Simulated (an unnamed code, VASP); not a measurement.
# Al in VASP and in the unnamed code

Contents of INCAR:

```
SYSTEM = Al
  PREC = Accurate
  ENCUT = 400
  EDIFF = 1E-6
  ISMEAR = 1
  SIGMA = 0.1
  LREAL = .False.
  LASPH = .True.
  NELM = 120
  ALGO = Normal
  ISIF = 2
  LWAVE = .False.
  LCHARG = .False.
  LDIPOL = .True.
  IDIPOL = 3
  DIPOL = 0.5 0.5 0.653
  GGA = CA
  NBANDS = 30
  GGA_COMPAT = .False.
  NELMDL = -8
```

The input KPOINTS:

```
Automatic mesh
0
Gamma
  9 9 1
  0 0 0
```

The input POSCAR:

```
Al
1.0
    4.7299075256      0.0000000000      0.0000000000
   -2.3649537628      4.0962200449      0.0000000000
    0.0000000000      0.0000000000     28.2699989928
Al
12
Direct
    0.4888527333      0.5346614995      0.5360006907
    0.8139522053      0.2013815158      0.5273118572
    0.1249894561      0.8589082092      0.5161973754
    0.8324785403      0.5345778126      0.6099461999
    0.1546477159      0.1948376366      0.6129951319
    0.4895502789      0.8710726314      0.6107592106
    0.1632168871      0.5433852441      0.6955773440
    0.4974291245      0.2091302584      0.6956612068
    0.8283593947      0.8741296176      0.6959934166
    0.4914143025      0.5379119885      0.7797722957
    0.8257387695      0.2052205639      0.7798177516
    0.1588671749      0.8723464197      0.7799681577
```

Input for the unnamed code:

```yaml
crystal:
  lattice:
    - [4.7299075256, 0.0, 0.0]
    - [-2.3649537628, 4.0962200449, 0.0]
    - [0.0, 0.0, 28.2699989928]
  atoms:
    - { symbol: Al, position: [0.4888527333, 0.5346614995, 0.5360006907] }
    - { symbol: Al, position: [0.8139522053, 0.2013815158, 0.5273118572] }
    - { symbol: Al, position: [0.1249894561, 0.8589082092, 0.5161973754] }
    - { symbol: Al, position: [0.8324785403, 0.5345778126, 0.6099461999] }
    - { symbol: Al, position: [0.1546477159, 0.1948376366, 0.6129951319] }
    - { symbol: Al, position: [0.4895502789, 0.8710726314, 0.6107592106] }
    - { symbol: Al, position: [0.1632168871, 0.5433852441, 0.695577344] }
    - { symbol: Al, position: [0.4974291245, 0.2091302584, 0.6956612068] }
    - { symbol: Al, position: [0.8283593947, 0.8741296176, 0.6959934166] }
    - { symbol: Al, position: [0.4914143025, 0.5379119885, 0.7797722957] }
    - { symbol: Al, position: [0.8257387695, 0.2052205639, 0.7798177516] }
    - { symbol: Al, position: [0.1588671749, 0.8723464197, 0.7799681577] }
basis:
  ecutwfc: 420
kpoints:
  mp_grid: { grid: [9, 9, 1] }
hamiltonian:
  xc: lda
  pseudopotentials: { kind: paw, paw: { folder: soft_1 } }
scf:
  occupations: { method: methfessel_paxton, width: 0.1 }
  n_extra_bands: 10
  max_iter: 160
output:
  forces: true
  eigenvalues: true
efield:
  axis: 3
  dipole_correction: true
```

Alike in both runs: task single point; functional LDA; k mesh 9 × 9 × 1; occupations methfessel-paxton of order 1, width 0.1 eV; no spin polarisation.

|  | VASP | unnamed code |
| --- | --- | --- |
| version | VASP 6.6.1 | unnamed code |
| potentials or method | VASP PAW LDA potentials, release 64 (Al) | scalar-relativistic, plane waves, PAW |
| plane-wave cutoff (eV) | 400 | 420 |
| valence electrons in the cell | 36 | 36 |

|  | VASP | unnamed code | unnamed code less VASP |
| --- | --- | --- | --- |
| gap on the k mesh at the Fermi level (eV) | none | none | - |
| rms of the force components (eV/Å) | 0.194 | 0.193 | -0.0015 |

The unnamed code warns that its potentials were made for another functional, while VASP's fit it. LDA's correlation is that of Perdew and Zunger in VASP and of Perdew and Wang (1992) in the unnamed code. Atom by atom the forces differ by 0.002 eV/Å (rms over components). A gap of «none» marks a metal or a gap that the smearing closes.

Time and hardware:

|  | VASP | unnamed code |
| --- | --- | --- |
| wall time | not given | 10 s |
| run on | 1 core | 2 threads |
| processor | virtual AMD Turin | AMD EPYC 7R13 (Zen 3) |
| GPUs | none | 1 NVIDIA H100 GPU |
| launch command | `mpirun -np 1 vasp_std > vasp.out` | not recorded |

Each run was timed once on a shared host, so it is rough. A time includes anything else that the run computed. The unnamed code was a development build.
